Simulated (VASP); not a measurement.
# MgO (P6_3/mmc) in VASP: settings compared, part 2 of 3

VASP 6.6.1.

## (3) Single point, r2SCAN

POSCAR reads:

```
MgO
1.0
    2.9230552963      0.0000000000      0.0000000000
   -1.4615276482      2.5314401432      0.0000000000
    0.0000000000      0.0000000000      5.0921016484
Mg O
2 2
Direct
    0.0000000000      0.0000000000      0.0000000000
    0.0000000000      0.0000000000      0.5000000000
    0.3333333333      0.6666666667      0.2500000000
    0.6666666667      0.3333333333      0.7500000000
```

INCAR.step1 reads:

```
PREC = Accurate
ENCUT = 520
ISMEAR = 0
SIGMA = 0.01
LREAL = False
LASPH = True
NELM = 60
NBANDS = 16
GGA = PE
ALGO = Normal
EDIFF = 1E-4
LWAVE = True
LCHARG = False
```

INCAR.step2 reads:

```
PREC = Accurate
ENCUT = 520
EDIFF = 1E-6
ISMEAR = 0
SIGMA = 0.01
LREAL = False
LASPH = True
NELM = 60
ALGO = Normal
ISIF = 2
LWAVE = False
LCHARG = False
METAGGA = R2SCAN
LMIXTAU = True
NBANDS = 16
ISTART = 1
```

KPOINTS reads:

```
regular mesh
0
Gamma
  6 6 4
```

Potentials or basis: VASP PAW PBE potentials, release 64 (Mg, O).

The run is started by

```sh
$ cat potpaw_PBE.64/Mg/POTCAR potpaw_PBE.64/O/POTCAR > POTCAR
$ cp INCAR.step1 INCAR
$ mpirun -np 1 vasp_std > vasp.out
$ cp INCAR.step2 INCAR
$ mpirun -np 1 vasp_std > vasp.out
```

OUTCAR:

```text
PREC = Accurate
   ENCUT = 520
   EDIFF = 1E-6
   ISMEAR = 0
   LREAL = False
   LASPH = True
   NELM = 60
   ISIF = 2
   METAGGA = R2SCAN
   ISTART = 1

 ion  position               nearest neighbor table
   1  0.000  0.000  0.000-   3 2.11   4 2.11   3 2.11   4 2.11   4 2.11   3 2.11   2 2.55   2 2.55

   2  0.000  0.000  0.500-   3 2.11   4 2.11   3 2.11   4 2.11   4 2.11   3 2.11   1 2.55   1 2.55

   3  0.333  0.667  0.250-   1 2.11   2 2.11   1 2.11   2 2.11   1 2.11   2 2.11
   4  0.667  0.333  0.750-   1 2.11   2 2.11   1 2.11   2 2.11   1 2.11   2 2.11

  LATTYP: Found a hexagonal cell.
 ALAT       =     2.9230552963
 C/A-ratio  =     1.7420476632

  Lattice vectors:

 A1 = (   2.9230552963,   0.0000000000,   0.0000000000)
 A2 = (  -1.4615276482,   2.5314401432,   0.0000000000)
 A3 = (   0.0000000000,   0.0000000000,   5.0921016484)

Analysis of symmetry for initial positions (statically):
=====================================================================
 Subroutine PRICEL returns:
 Original cell was already a primitive cell.

 Routine SETGRP: Setting up the symmetry group for a
 hexagonal supercell.

 Subroutine GETGRP returns: Found 24 space group operations
 (whereof 12 operations were pure point group operations)
 out of a pool of 24 trial point group operations.

The static configuration has the point symmetry D_3d.
 The point group associated with its full space group is D_6h.

Analysis of symmetry for dynamics (positions and initial velocities):
=====================================================================
 Subroutine PRICEL returns:
 Original cell was already a primitive cell.

 Routine SETGRP: Setting up the symmetry group for a
 hexagonal supercell.

 Subroutine GETGRP returns: Found 24 space group operations
 (whereof 12 operations were pure point group operations)
 out of a pool of 24 trial point group operations.

The dynamic configuration has the point symmetry D_3d.
 The point group associated with its full space group is D_6h.

 Subroutine INISYM returns: Found 24 space group operations
 (whereof 12 operations are pure point group operations),
 and found     1 'primitive' translations

----------------------------------------------------------------------------------------

                                     Primitive cell

  volume of cell :      37.6792

  direct lattice vectors                    reciprocal lattice vectors
     2.923055296  0.000000000  0.000000000     0.342107794  0.197516027  0.000000000
    -1.461527648  2.531440143  0.000000000     0.000000000  0.395032054  0.000000000
     0.000000000  0.000000000  5.092101648     0.000000000  0.000000000  0.196382568

  length of vectors
     2.923055296  2.923055296  5.092101648     0.395032054  0.395032054  0.196382568

  position of ions in fractional coordinates (direct lattice)
     0.000000000  0.000000000  0.000000000
     0.000000000  0.000000000  0.500000000
     0.333333333  0.666666667  0.250000000
     0.666666667  0.333333333  0.750000000

  ion indices of the primitive-cell ions
   primitive index   ion index
                 1           1
[... 27 lines left out ...]

 Found     21 irreducible k-points:

 Following reciprocal coordinates:
            Coordinates               Weight
  0.000000  0.000000  0.000000      1.000000
  0.166667  0.000000  0.000000      6.000000
  0.333333  0.000000  0.000000      6.000000
  0.500000  0.000000  0.000000      3.000000
  0.166667  0.166667  0.000000      6.000000
  0.333333  0.166667  0.000000     12.000000
[... 13 lines left out ...]
  0.333333  0.166667  0.500000     12.000000
  0.333333  0.333333  0.500000      2.000000
   k-points           NKPTS =     21   k-points in BZ     NKDIM =     21   number of bands    NBANDS=     16
   number of dos      NEDOS =    301   number of ions     NIONS =      4
   total plane-waves  NPLWV =  23040
   dimension x,y,z NGX =    24 NGY =   24 NGZ =   40
   dimension x,y,z NGXF=    48 NGYF=   48 NGZF=   80
   ions per type =               2   2
   NGX,Y,Z   is equivalent  to a cutoff of  13.65, 13.65, 13.06 a.u.
   NGXF,Y,Z  is equivalent  to a cutoff of  27.30, 27.30, 26.12 a.u.
 SYSTEM =  unknown system
   PREC   = accura    normal or accurate (medium, high low for compatibility)
   ISTART =      1    job   : 0-new  1-cont  2-samecut
   ICHARG =      0    charge: 1-file 2-atom 10-const
   ISPIN  =      1    spin polarized calculation?
   LNONCOLLINEAR =      F non collinear calculations
   LSORBIT =      F    spin-orbit coupling
   LASPH  =      T    aspherical Exc in radial PAW
   ENCUT  =  520.0 eV  38.22 Ry    6.18 a.u.   5.43  5.43  9.47*2*pi/ulx,y,z
   NELM   =     60;   NELMIN=  2; NELMDL=  0     # of ELM steps
   EDIFF  = 0.1E-05   stopping-criterion for ELM
   LREAL  =      F    real-space projection
   EDIFFG = 0.1E-04   stopping-criterion for IOM
   NSW    =      0    number of steps for IOM
   IBRION =     -1    ionic relax: 0-MD 1-quasi-New 2-CG
   NFREE  =      0    steps in history (QN), initial steepest desc. (CG)
   ISIF   =      2    stress and relaxation
   ISYM   =      2    0-nonsym 1-usesym 2-fastsym
   POTIM  = 0.5000    time-step for ionic-motion
   TEBEG  =    0.0;   TEEND  =   0.0 temperature during run
   PSTRESS=    0.0 pullay stress
   NELECT =      16.0000    total number of electrons
   NUPDOWN=      -1.0000    fix difference up-down
   EMIN   =  10.00;   EMAX   =-10.00  energy-range for DOS
   EFERMI =   0.00;   METHOD = LEGACY
   ISMEAR =     0;   SIGMA  =   0.01  broadening in eV -4-tet -1-fermi 0-gaus
   EFERMI_NEDOS =   21; number of points for ismear=-14 and -15
   IALGO  =     38    algorithm
   IMIX   =      4    mixing-type and parameters
     AMIX     =   0.40;   BMIX     =  1.00
     AMIX_MAG =   1.60;   BMIX_MAG =  1.00
  volume/ion in A,a.u.               =       9.42        63.57
  Fermi-wavevector in a.u.,A,eV,Ry     =   1.230498  2.325304 20.600925  1.514125
  Thomas-Fermi vector in A             =   2.365344
   LORBIT       =      0    0 simple, 1 ext, 2 COOP (PROOUT), +10 PAW based schemes
   METAGGA = R2SCAN    functional components
   LHFCALC =     F    Hartree Fock is set to
   AEXX    =    0.0000 exact exchange contribution
   IVDW    =     0    specifies the selected vdW correction
   LEPSILON=     F    determine dielectric tensor
   LRPA    =     F    only Hartree local field effects (RPA)
 non-spin polarized calculation
 Gauss-broadening in eV      SIGMA  =   0.01
  energy-cutoff  :      520.00
  volume of cell :       37.68
 maximum number of plane-waves:      1039
 NGX is ok and might be reduce to    24

 number of electron      15.9999995 magnetization

 Free energy of the ion-electron system (eV)
  ---------------------------------------------------
  ext. energy  EPLUGINS =         0.00000000
  ---------------------------------------------------
  free energy    TOTEN  =       -31.68483529 eV

  energy without entropy =      -31.68483529  energy(sigma->0) =      -31.68483529

 E-fermi :   3.0020     XC(G=0): -11.5403

 val. band max:        2.8924357597   @ k =   0.0000   0.0000   0.0000
 cond. band min:       8.2068730472   @ k =   0.0000   0.0000   0.0000
 fundamental gap:      5.3144372875
 Fermi energy:         3.0019670130

 k-point     1 :       0.0000    0.0000    0.0000
  band No.  band energies     occupation
      1     -15.4296      2.00000
      2     -14.3606      2.00000
      3      -2.0548      2.00000
      4       2.3570      2.00000
      5       2.3570      2.00000
      6       2.3772      2.00000
[... 376 lines left out ...]
      3      -0.6855      2.00000
      4      -0.6855      2.00000
      5      -0.1120      2.00000
      6      -0.1120      2.00000
[... 8 lines left out ...]
     15      19.9259      0.00000
     16      19.9259      0.00000

------------------------ aborting loop because EDIFF is reached ----------------------------------------

  FORCE on cell =-STRESS in cart. coord.  units (eV):
  Direction    XX          YY          ZZ          XY          YZ          ZX
  --------------------------------------------------------------------------------------
  -------------------------------------------------------------------------------------
  Total       -0.2445001     -0.2445001     -0.2620168      0.0000000      0.0000000     -0.0000000
  in kB      -10.3965148    -10.3965148    -11.1413557      0.0000000      0.0000000     -0.0000000
  external PRESSURE =     -10.6447951 kB  Pullay stress =       0.0000000 kB

 VOLUME and BASIS-vectors are now :
 -----------------------------------------------------------------------------
  energy-cutoff  :      520.00
  volume of cell :       37.68
      direct lattice vectors                 reciprocal lattice vectors
     2.923055296  0.000000000  0.000000000     0.342107794  0.197516027  0.000000000
    -1.461527648  2.531440143  0.000000000     0.000000000  0.395032054  0.000000000
     0.000000000  0.000000000  5.092101648     0.000000000  0.000000000  0.196382568

 POSITION                                       TOTAL-FORCE (eV/Angst)
 -----------------------------------------------------------------------------------
      0.00000      0.00000      0.00000        -0.000000      0.000000     -0.000000
      0.00000      0.00000      2.54605        -0.000000      0.000000     -0.000000
     -0.00000      1.68763      1.27303         0.000000      0.000000      0.000000
      1.46153      0.84381      3.81908        -0.000000     -0.000000     -0.000000
 -----------------------------------------------------------------------------------
    total drift:                               -0.000000      0.000000     -0.000000

  FREE ENERGIE OF THE ION-ELECTRON SYSTEM (eV)
  ---------------------------------------------------
  free  energy   TOTEN  =       -31.6848352853 eV

  energy  without entropy=      -31.6848352853  energy(sigma->0) =      -31.68483529
```

It took 45 s on 1 thread of Intel Xeon 6975P-C (Granite Rapids), shared host; peak memory 0.16 GiB.

What came out:

- Free energy: -31.6848 eV
- Pressure: -1.1 GPa
- Band gap on the k mesh: 5.31 eV

Caveat: the PAW data sets were made with another functional, which shifts forces and pressure a little.

(Continued in part 3 of 3.)
